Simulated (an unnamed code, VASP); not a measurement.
## Two plane-wave programs on HfO2

Contents of INCAR:

```
SYSTEM = HfO2
ALGO = Normal
EDIFF = 1E-6
ENCUT = 520
GGA = PE
ISIF = 2
ISMEAR = 0
LASPH = .TRUE.
LCHARG = .TRUE.
LELF = .TRUE.
LREAL = .FALSE.
LVHAR = .TRUE.
LWAVE = .FALSE.
NBANDS = 31
NELM = 100
PREC = Accurate
SIGMA = 0.05
```

Contents of KPOINTS:

```
k-points
0
G
  6 6 4
  0 0 0
```

File POSCAR:

```
HfO2
1.0
    3.5811735758      0.3376501676      0.0602101798
    0.3376501676      3.6478120717      0.0666120779
    0.0879349624      0.0972847213      4.9877155969
Hf O
2 4
Direct
    0.4598486494      0.5199770159      0.4969194964
    0.0368164418      0.0378736023      0.0141175829
   -0.0109293887      0.4781704741      0.6776853058
    0.5130386582     -0.0656275346      0.8034411521
    0.4810649270      0.0122452890      0.3164654688
    0.0201607123      0.5173611534      0.1913709941
```

Input for the unnamed code:

```yaml
crystal:
  lattice:
    - [3.5811735758, 0.3376501676, 0.0602101798]
    - [0.3376501676, 3.6478120717, 0.0666120779]
    - [0.0879349624, 0.0972847213, 4.9877155969]
  atoms:
    - { symbol: Hf, position: [0.4598486494, 0.5199770159, 0.4969194964] }
    - { symbol: Hf, position: [0.0368164418, 0.0378736023, 0.0141175829] }
    - { symbol: O, position: [-0.0109293887, 0.4781704741, 0.6776853058] }
    - { symbol: O, position: [0.5130386582, -0.0656275346, 0.8034411521] }
    - { symbol: O, position: [0.481064927, 0.012245289, 0.3164654688] }
    - { symbol: O, position: [0.0201607123, 0.5173611534, 0.1913709941] }
basis:
  ecutwfc: 420
kpoints:
  mp_grid: { grid: [6, 6, 4] }
hamiltonian:
  xc: pbe
scf:
  occupations: { method: gaussian, width: 0.05 }
output:
  forces: true
  stress: true
  eigenvalues: true
```

Change from the starting cell: all atoms moved at random, sigma 0.1 Å a component, cell strained at random, sigma 0.1.

Alike in both runs: task single point; functional PBE; k mesh 6 × 6 × 4; occupations gaussian, width 0.05 eV; no spin polarisation.

|  | VASP | unnamed code |
| --- | --- | --- |
| version | VASP 6.6.1 | unnamed code |
| potentials or method | VASP PAW PBE potentials, release 64 (Hf_pv, O) | scalar-relativistic, plane waves, PAW |
| plane-wave cutoff (eV) | 520 | 420 |
| valence electrons in the cell | 44 | 76 |

VASP gave:

```
gap on the k mesh at the Fermi level (eV)                     : 2.77
least direct gap on the mesh (eV)                             : 2.84
pressure (GPa)                                                : 16.1
traceless stress, the component that is largest in VASP (GPa) : -32.21
rms of the force components (eV/Å)                            : 0.938
```

Q: Which values does the unnamed code return?

A: gap on the k mesh at the Fermi level (eV): 2.78; least direct gap on the mesh (eV): 2.85; pressure (GPa): 19.4; traceless stress, the component that is largest in VASP (GPa): -31.60; rms of the force components (eV/Å): 0.947.

Atom by atom the forces differ by 0.029 eV/Å (rms over components). VASP's potentials hold 44 valence electrons a cell and the unnamed code's 76, so a difference there can come from the potentials and not from the codes.

Spin-orbit coupling is off throughout.

Cost of the runs:

|  | unnamed code | VASP |
| --- | --- | --- |
| wall time | 15 s | not given |
| run on | 1 thread | 1 core |
| processor | virtual AMD Turin (Zen 5) | Intel Xeon 6975P-C (Granite Rapids) |
| launch command | `dft run input.yaml --threads 1 --pin off --max-ram 2560MiB --backend cpu --events-out ev --progress --plain --runs-dir out` | `mpirun -np 1 vasp_std > vasp.out` |

Each time is that of a single run on a host shared with other jobs, which can slow it. A run may also have computed things that aren't shown. The unnamed code was a development build. These times show the scale of the cost.
